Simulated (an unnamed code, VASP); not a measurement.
# RbCu: VASP beside the unnamed code

Contents of INCAR:

```
PREC = Accurate
ENCUT = 600
EDIFF = 1E-7
ISMEAR = 0
SIGMA = 0.02
LREAL = False
LASPH = True
NELM = 120
ALGO = Normal
ISIF = 3
LWAVE = False
LCHARG = False
GGA = PE
IBRION = 2
NSW = 100
EDIFFG = -0.01
GGA_COMPAT = False
NELMIN = 4
```

Contents of KPOINTS:

```
Automatic mesh
0
Gamma
  6 6 6
```

Contents of POSCAR:

```
RbCu
1.0
    4.7394123755      0.0000000000      0.0000000000
   -2.3697061877      4.1044515162      0.0000000000
    0.0000000000      0.0000000000      4.4670292579
Rb Cu
1 1
Direct
    0.3333333333      0.6666666667      0.5000000000
    0.0000000000      0.0000000000      0.0000000000
```

Input for the unnamed code:

```yaml
crystal:
  lattice:
    - [4.7394123755, 0.0, 0.0]
    - [-2.3697061877, 4.1044515162, 0.0]
    - [0.0, 0.0, 4.4670292579]
  atoms:
    - { symbol: Rb, position: [0.3333333333, 0.6666666667, 0.5] }
    - { symbol: Cu, position: [0.0, 0.0, 0.0] }
basis:
  ecutwfc: 420
kpoints:
  mp_grid: { grid: [6, 6, 6] }
hamiltonian:
  xc: pbe
scf:
  occupations: { method: gaussian, width: 0.02 }
output:
  forces: true
  stress: true
  eigenvalues: true
relax:
  adjacent_minimum: "off"
  f_tol: 0.01
  max_steps: 80
  cell: { stress_tol: 0.05 }
```

Change from the starting cell: species swapped into the MoP type (P-6m2, No. 187).

Alike in both runs: task relaxation of cell and atoms; functional PBE; k mesh 6 × 6 × 6; occupations gaussian, width 0.02 eV; no spin polarisation.

```csv
,VASP,unnamed code
version,VASP 6.6.1,unnamed code
potentials or method,"VASP PAW PBE potentials, release 64 (Rb_sv, Cu)","scalar-relativistic, plane waves, PAW"
plane-wave cutoff (eV),600,420
valence electrons in the cell,20,28
```

The unnamed code gave:

| Item | Value |
| --- | --- |
| gap on the k mesh at the Fermi level, each at its own relaxed structure (eV) | 0.84 |
| relaxed volume (Å³/atom) | 44.71 |
| relaxed length of the cell vector where the two differ most in proportion (Å) | 4.408 |

Problem. Which values does VASP return?

Solution. gap on the k mesh at the Fermi level, each at its own relaxed structure (eV): 0.83; relaxed volume (Å³/atom): 44.91; relaxed length of the cell vector where the two differ most in proportion (Å): 4.428.

VASP's potentials hold 20 valence electrons a cell and the unnamed code's 28, so a difference there can come from the potentials and not from the codes.

Run times:

- unnamed code: 23 s of wall time on 1 thread of an Arm Neoverse V1, started by `dft run input.yaml --threads 1 --pin off --max-ram 2560MiB --backend cpu --events-out ev --progress --plain --runs-dir out`.

Each time is that of a single run on a host shared with other jobs, which can slow it. The unnamed code's time covers its whole relaxation, of 4 steps. The unnamed code was a development build.
